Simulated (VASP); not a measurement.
**W: single point with PBE**

The system is W.

```
W
1.0
     0.00000    2.01799    2.01799
     2.01799    0.00000    2.01799
     2.01799    2.01799    0.00000
W
1
Direct
  0.00000 0.00000 0.00000
```

This isn't the form of W at room conditions, which is bcc.

```yaml
Program: VASP 6.6.1
Task: single point
Functional: PBE
Potentials_or_basis: VASP PAW PBE potentials, release 64 (W_sv)
Cutoff: 500 eV
k_mesh: 18 × 18 × 18
Occupations: gaussian, width 0.05 eV
Spin: no spin polarisation
```

The pressure is 0.7 GPa. The band gap on the k mesh is zero (bands 7 and 8 overlap by 3.60 eV).

Levels at points of the mesh, in eV from the Fermi level:
| k point | band 5 | band 6 | band 7 | band 8 | band 9 | band 10 |
| --- | --- | --- | --- | --- | --- | --- |
| (0.00, 0.00, 0.00) | -8.97 | -0.54 | -0.54 | -0.54 | 2.58 | 2.58 |
| (0.50, 0.00, 0.00) | -5.58 | -0.76 | -0.76 | 0.64 | 5.05 | 5.05 |
| (0.50, 0.50, 0.00) | -5.46 | -4.49 | 3.05 | 5.01 | 5.77 | 5.77 |

Run time: 18 s on 1 thread of Intel Xeon 8481C, on a shared host, peak memory 0.17 GiB.

Caveat: spin-orbit coupling is left out, which moves the levels of the heavy elements.
